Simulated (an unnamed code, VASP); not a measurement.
**InSb in VASP and in the unnamed code**

INCAR

```
PREC = Accurate
ENCUT = 520
EDIFF = 1E-6
ISMEAR = 0
SIGMA = 0.15
LREAL = F
LASPH = T
NELM = 80
ALGO = Normal
ISIF = 2
LWAVE = F
LCHARG = F
GGA = PE
IVDW = 12
NBANDS = 16
```

Contents of KPOINTS:

```
regular mesh
0
Gamma
  14 14 14
```

The input POSCAR:

```
InSb
1.0
    3.8555455277     -0.4125860528     -0.4125860528
   -0.4125860528      3.8555455277     -0.4125860528
   -0.4125860528     -0.4125860528      3.8555455277
In Sb
1 1
Direct
    0.0000000000      0.0000000000      0.0000000000
    0.5000000000      0.5000000000      0.5000000000
```

Input for the unnamed code:

```yaml
crystal:
  lattice:
    - [3.8555455277, -0.4125860528, -0.4125860528]
    - [-0.4125860528, 3.8555455277, -0.4125860528]
    - [-0.4125860528, -0.4125860528, 3.8555455277]
  atoms:
    - { symbol: In, position: [0.0, 0.0, 0.0] }
    - { symbol: Sb, position: [0.5, 0.5, 0.5] }
basis:
  ecutwfc: 420
kpoints:
  mp_grid: { grid: [14, 14, 14] }
hamiltonian:
  xc: pbe
  dispersion: d3bj
scf:
  occupations: { method: gaussian, width: 0.15 }
output:
  forces: true
  stress: true
  eigenvalues: true
```

Alike in both runs: task single point; functional PBE; dispersion D3(BJ); k mesh 14 × 14 × 14; occupations gaussian, width 0.15 eV; no spin polarisation.

|  | VASP | unnamed code |
| --- | --- | --- |
| version | VASP 6.6.1 | unnamed code |
| potentials or method | VASP PAW PBE potentials, release 64 (In_d, Sb) | scalar-relativistic, plane waves, PAW |
| plane-wave cutoff (eV) | 520 | 420 |
| valence electrons in the cell | 18 | 28 |

The unnamed code gave:

| Item | Value |
| --- | --- |
| gap on the k mesh at the Fermi level (eV) | none |
| pressure (GPa) | 7.1 |
| traceless stress, the component that is largest in VASP (GPa) | 11.09 |

Which values does VASP return?

gap on the k mesh at the Fermi level (eV): none; pressure (GPa): 7.1; traceless stress, the component that is largest in VASP (GPa): 11.03.

A gap of «none» marks a metal or a gap that the smearing closes. VASP's potentials hold 18 valence electrons a cell and the unnamed code's 28, so a difference there can come from the potentials and not from the codes.

Neither program's run includes spin-orbit coupling.

How long it took:

- unnamed code: 13 s of wall time on 1 thread of an Intel Xeon at 2.7 GHz, started by `dft run input.yaml --threads 1 --pin off --max-ram 2560MiB --backend cpu --events-out ev --progress --plain --runs-dir out`.

Each run was timed once on a host shared with other jobs, which can slow it. A run may also have computed things that aren't shown. The unnamed code was a development build.
